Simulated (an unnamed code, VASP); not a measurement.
## Two plane-wave programs on Ca5SnN

```
Ca Sn N
1.0
     6.90769    0.00000    0.00000
    -3.45384    5.98223    0.00000
     0.00000    0.00000    4.50053
Ca Sn N
5 1 1
Cartesian
  5.2641 0.0000 2.2503
  -2.6320 4.5588 2.2503
  0.8218 1.4234 2.2503
  0.0000 3.9882 2.2503
  3.4538 1.9941 2.2503
  0.0000 0.0000 0.0000
  0.0000 0.0000 2.2503
```

Alike in both runs: task relaxation of cell and atoms; functional PBE; k mesh 3 × 3 × 4; occupations gaussian, width 0.2 eV; no spin polarisation.

```csv
,VASP,unnamed code
version,VASP 6.6.1,unnamed code
potentials or method,"VASP PAW PBE potentials, release 64 (Ca_sv, Sn_d, N)","scalar-relativistic, plane waves, PAW"
plane-wave cutoff (eV),600,420
valence electrons in the cell,69,69
```

|  | VASP | unnamed code | unnamed code less VASP |
| --- | --- | --- | --- |
| gap on the k mesh at the Fermi level, each at its own relaxed structure (eV) | none | none | - |
| relaxed volume (Å³/atom) | 49.29 | 51.56 | +2.266 |
| relaxed length of the cell vector where the two differ most in proportion (Å) | 9.398 | 9.603 | +0.2049 |

A gap of «none» marks a metal or a gap that the smearing closes.

Noted on VASP's run: the volume moved by over 15 %.

Run times:

- unnamed code: 126 s of wall time on 1 thread of an Intel Xeon at 2.7 GHz, started by `dft run input.yaml --threads 1 --pin off --max-ram 2560MiB --backend cpu --events-out ev --progress --plain --runs-dir out`.

Each time is that of a single run on a shared host, so it is rough. The unnamed code's time covers its whole relaxation, of 12 steps. The unnamed code was a development build. These times show the scale of the cost.
